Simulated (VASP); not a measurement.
Wanted: the native input for a VASP 6.6.1 run.

```
Task                   : single point
Functional             : PBE
Dispersion             : D3(BJ)
Potentials or basis    : VASP PAW PBE potentials, release 64 (C, H)
Cutoff                 : 520 eV
k mesh                 : 1 × 1 × 1
Occupations            : fermi-dirac, width 0.02 eV
Spin                   : no spin polarisation
Dipole correction      : no
Further INCAR settings : LREAL = Auto; ALGO = Normal; EDIFF = 1e-07; NBANDS = 58
```

The structure of H4C lies in POSCAR:

```
H4C
1.0
    8.0491220000      0.0000000000      0.0000000000
    0.0000000000      8.0491220000      0.0000000000
    0.0000000000      0.0000000000      8.0491220000
C H
8 32
Direct
    0.3542249701      0.0881835311      0.7471622371
    1.0558667144      0.3475161639      0.5173359281
    0.4673677452      0.5488051989      0.0408243284
    0.1004084669      0.7433233091      0.3424969829
    0.3672450237      0.1285357583      0.2526114028
    0.9172304756      1.0151790469      0.7574614970
    0.5409534108      0.6147627033      0.5890580364
    0.9703418584      0.5608313553      0.9349715410
    0.2406349413      0.0685664846      0.6724460134
    0.3371672090      0.1097262534      0.8721448128
    0.4517262877      0.1747147080      0.6991942724
    0.4154117679     -0.0249965151      0.7248119733
    1.0563885104      0.2115758713      0.5270761208
    0.9894743799      0.3525353448      0.3970992116
    1.1788614957      0.4111255861      0.5068006175
    0.9922697159      0.4191140350      0.6027986655
    0.4545216236      0.6370508485     -0.0565030571
    0.4886122983      0.5911700680      0.1726275238
    0.5740874595      0.4552173517      0.0124112916
    0.3556412737      0.4719520961      0.0486139979
    0.0500799963      0.7503427082      0.4716166558
    0.0056279430      0.6655881225      0.2787508998
    0.2262607027      0.7206500287      0.3075863430
    0.0756852735      0.8794623811      0.3296508613
    0.3645366538      0.1421397265      0.3850233603
    0.3872969002      0.2443993270      0.1891386415
    0.2638548652      0.0699827882      0.1865296612
    0.4935445133      0.0547264658      0.2310314094
    0.8161262806      1.0813601782      0.6847082203
    0.9608252925      1.0780306225      0.8608889268
    1.0184340603      0.9776718504      0.6835031200
    0.8587644715      0.9023592884      0.7970931488
    0.6301805340      0.7309741361      0.6114828425
    0.6355227315      0.5331885888      0.5465316590
    0.4415512648      0.6379205086      0.5067384989
    0.4905255505      0.5817528918      0.7078536019
    0.9085959935      0.5033965195      0.8256801177
    1.0797326715      0.6292487553      0.9124100740
    1.0054512778      0.4556397580      1.0053270406
    0.9007193580      0.6698246094      0.9827904211
```

One way to write it, as run:

INCAR

```
SYSTEM = H4C
ALGO     = Normal         ! electronic algorithm
EDIFF    = 1E-7           ! SCF threshold, eV
ENCUT    = 520            ! plane-wave cutoff, eV
GGA      = PE             ! functional
ISIF     = 2              ! what is computed and relaxed
ISMEAR   = -1             ! smearing method
IVDW     = 12             ! dispersion correction
LASPH    = .TRUE.         ! aspherical terms in the spheres
LCHARG   = .FALSE.        ! write CHGCAR
LREAL    = Auto         
LWAVE    = .FALSE.        ! write WAVECAR
NBANDS   = 58             ! bands
NELM     = 100            ! most SCF steps
PREC     = Accurate       ! precision mode
SIGMA    = 0.02           ! smearing width, eV
```

KPOINTS

```
k-points
0
G
  1 1 1
  0 0 0
```

Potentials or basis: VASP PAW PBE potentials, release 64 (C, H).

Run with:

```console
$ cat potpaw_PBE.64/C/POTCAR potpaw_PBE.64/H/POTCAR > POTCAR
$ mpirun -np 1 vasp_gam > vasp.out
```

It gave:

```yaml
Pressure: 0.9 GPa
Largest_force: 3.808 eV/Å
Band_gap_on_the_k_mesh: 6.38 eV
Dispersion_energy_per_atom: -0.025 eV
```

Caveat: the k points lie up to 0.78 Å⁻¹ apart; the atoms stand as in a frame of molecular dynamics.

It took 2.1 min on 1 thread of Intel Xeon 8259CL, with other jobs on the host, peak memory 0.46 GiB.
